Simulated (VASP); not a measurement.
Set up this calculation in VASP 6.6.1, as the native input.

- Task: single point
- Functional: PBE
- Potentials or basis: VASP PAW PBE potentials, release 64 (N, Si)
- Cutoff: 520 eV
- k mesh: 2 × 2 × 2, shifted
- Occupations: gaussian, width 0.02 eV
- Spin: no spin polarisation
- Dipole correction: no
- Further INCAR settings: LREAL = Auto; ALGO = Normal; EDIFF = 1e-06; NBANDS = 174

The structure of Si65N2 (a cell with a defect) lies in POSCAR:

```
Si65N2
1.0
   10.9394000000      0.0000000000      0.0000000000
    0.0000000000     10.9394000000      0.0000000000
    0.0000000000      0.0000000000     10.9394000000
N Si
2 65
Direct
    0.1369154296      0.1379194836      0.0225280301
   -0.0128584716     -0.0119618239      0.1032818020
    0.0336429371      0.0322021446      0.9570108739
    0.2448533308      0.2459872336     -0.0211657662
    0.0914853954      0.0934796704      0.1690068093
    0.8792207852      0.8803962341      0.1493253752
    0.1752611734      0.9167103799      0.6694845566
   -0.0086757825      0.2522966128      0.2687488556
    0.2516808742     -0.0073918305      0.2648056458
    0.1246654584      0.3784057555      0.3798721767
    0.3749590743      0.1258527670      0.3781772525
    0.3653842707      0.3659113360      0.1221124526
   -0.0048473354     -0.0033224439      0.5024436035
   -0.0034580240      0.2597311563      0.7452596327
    0.3311867861      0.0773925216      0.6776779002
    0.2531716275      0.2531988875      0.5023725687
    0.1166300581      0.1328849685      0.6177563662
    0.1245533412      0.3830519539      0.8685767388
    0.3903630331      0.1306533541      0.8760597036
    0.3775782557      0.3767108073      0.6295226449
    0.0002563227      0.4977378410      0.0037538598
   -0.0006876078      0.7430865186      0.2594515755
    0.2476423225      0.4969018389      0.2483314480
    0.2506458260      0.7492710584      0.0046019297
    0.1232159689      0.6248080340      0.1274364590
    0.1238261422      0.8685928504      0.3837723515
    0.3729864727      0.6200997761      0.3748070222
    0.3731473652      0.8755167246      0.1293333107
   -0.0006902306      0.5018104467      0.5028697415
   -0.0077336124      0.7437015907      0.7574144047
    0.2517448727      0.5055427002      0.7489493115
    0.2477562445      0.7446723826      0.5040154145
    0.1209113231      0.6258680097      0.6296891034
    0.1292295381      0.8638502132      0.8692260109
    0.3756169650      0.6239801954      0.8807351378
    0.3867235538      0.8629113519      0.6230206862
    0.5005568433     -0.0012026000      0.0047916915
    0.4964562383      0.2485476773      0.2484760388
    0.7413277139     -0.0001476049      0.2603077841
    0.7536636012      0.2476441762      0.0036665887
    0.6253809195      0.1237129074      0.1275500756
    0.6208387312      0.3745629564      0.3746780614
    0.8640648773      0.1251275570      0.3854268422
    0.8768996226      0.3718612256      0.1299664860
    0.4988444414      0.0050966340      0.5050965055
    0.5095972063      0.2595257950      0.7559817502
    0.7474802885      0.0004601624      0.7487417560
    0.7438451775      0.2535349843      0.5045433546
    0.6234348168      0.1287652569      0.6294400763
    0.6310271499      0.3793607910      0.8829091734
    0.8718804919      0.1321925742      0.8629272460
    0.8706705265      0.3811252969      0.6237454875
    0.4985364982      0.4979028681      0.0059714117
    0.4975514192      0.7492705631      0.2540253917
    0.7488123610      0.4984530389      0.2515642429
    0.7572699833      0.7581081540      0.0094721187
    0.6255642590      0.6281524498      0.1292048360
    0.6197834109      0.8730807084      0.3821009237
    0.8716362670      0.6214110576      0.3801502201
    0.4994597281      0.5002811627      0.5014767212
    0.5049856391      0.7477624739      0.7607614867
    0.7497352552      0.5028749694      0.7553834969
    0.7476467851      0.7487139825      0.5033824464
    0.6237993680      0.6242681492      0.6287570062
    0.6291819292      0.8768950872      0.8815851278
    0.8710680758      0.6231852068      0.8840763505
    0.8726628013      0.8716416523      0.6294682896
```

One way to write it, as run:

INCAR

```
  PREC = Accurate
  ENCUT = 520
  EDIFF = 1E-6
  ISMEAR = 0
  SIGMA = 0.02
  LREAL = Auto
  LASPH = T
  NELM = 60
  ALGO = Normal
  ISIF = 2
  LWAVE = F
  LCHARG = T
  GGA = PE
  LELF = T
  LVHAR = T
  NBANDS = 174
  LUSENCCL = F
```

KPOINTS

```
Automatic mesh
0
Gamma
  2 2 2
  0.5 0.5 0.5
```

Potentials or basis: VASP PAW PBE potentials, release 64 (N, Si).

Launch:

```sh
$ cat potpaw_PBE.64/N/POTCAR potpaw_PBE.64/Si/POTCAR > POTCAR
$ mpirun -np 1 vasp_std > vasp.out
```

It gave:

```
Pressure               : 1.7 GPa
Largest force          : 0.018 eV/Å
Band gap on the k mesh : 0.58 eV
```

Run time: 2.8 min on 1 × NVIDIA H100 80GB with 1 thread of Intel Xeon 8481C, on a shared host, peak memory 2 GiB.
